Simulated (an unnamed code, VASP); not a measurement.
## Cd in VASP and in the unnamed code

INCAR

```
PREC     = Accurate       # precision mode
ENCUT    = 520            # plane-wave cutoff, eV
EDIFF    = 1E-6           # SCF threshold, eV
ISMEAR   = -1             # smearing method
SIGMA    = 0.1            # smearing width, eV
LREAL    = F              # projectors in reciprocal space
LASPH    = T              # aspherical terms in the spheres
NELM     = 60             # most SCF steps
ALGO     = Normal         # electronic algorithm
ISIF     = 2              # what is computed and relaxed
LWAVE    = F              # write WAVECAR
LCHARG   = T              # write CHGCAR
LELF     = T              # ELF
LVHAR    = T            
NBANDS   = 19             # bands
```

File KPOINTS:

```
Automatic mesh
0
Gamma
  21 21 9
```

POSCAR

```
Cd
1.0
    2.8818641736      0.0000000000      0.0000000000
   -1.4409320868      2.4957675846      0.0000000000
    0.0000000000      0.0000000000      5.6383707493
Cd
2
Direct
    0.3333333333      0.6666666667      0.2500000000
    0.6666666667      0.3333333333      0.7500000000
```

Input for the unnamed code:

```yaml
crystal:
  lattice:
    - [2.8818641736, 0.0, 0.0]
    - [-1.4409320868, 2.4957675846, 0.0]
    - [0.0, 0.0, 5.6383707493]
  atoms:
    - { symbol: Cd, position: [0.3333333333, 0.6666666667, 0.25] }
    - { symbol: Cd, position: [0.6666666667, 0.3333333333, 0.75] }
hamiltonian:
  xc: lda
  pseudopotentials:
    kind: paw
    paw:
      Cd: "pseudopotentials/Cd.paw"
basis:
  ecutwfc: 420
  fft_grid_basis: typed
kpoints:
  mp_grid: { grid: [21, 21, 9], shift: [0, 0, 0] }
magnetization:
  spin_polarized: false
scf:
  occupations: { method: fermi_dirac, width: 0.1 }
output:
  stress: true
```

Alike in both runs: task single point; functional LDA; k mesh 21 × 21 × 9; occupations fermi-dirac, width 0.1 eV; no spin polarisation.

|  | VASP | unnamed code |
| --- | --- | --- |
| version | VASP 6.6.1 | unnamed code |
| potentials or method | VASP PAW LDA potentials, release 64 (Cd) | plane waves (420 eV) with PAW, scalar-relativistic |
| plane-wave cutoff (eV) | 520 | 420 |
| valence electrons in the cell | 24 | 40 |

|  | VASP | unnamed code | unnamed code less VASP |
| --- | --- | --- | --- |
| pressure (GPa) | 0.8 | 0.1 | -0.71 |
| traceless stress, the component that is largest in VASP (GPa) | -1.41 | -1.03 | +0.378 |

The unnamed code warns that its potentials were made for another functional, while VASP's fit it. LDA's correlation is that of Perdew and Zunger in VASP and of Perdew and Wang (1992) in the unnamed code. VASP's potentials hold 24 valence electrons a cell and the unnamed code's 40, so a difference there can come from the potentials and not from the codes.
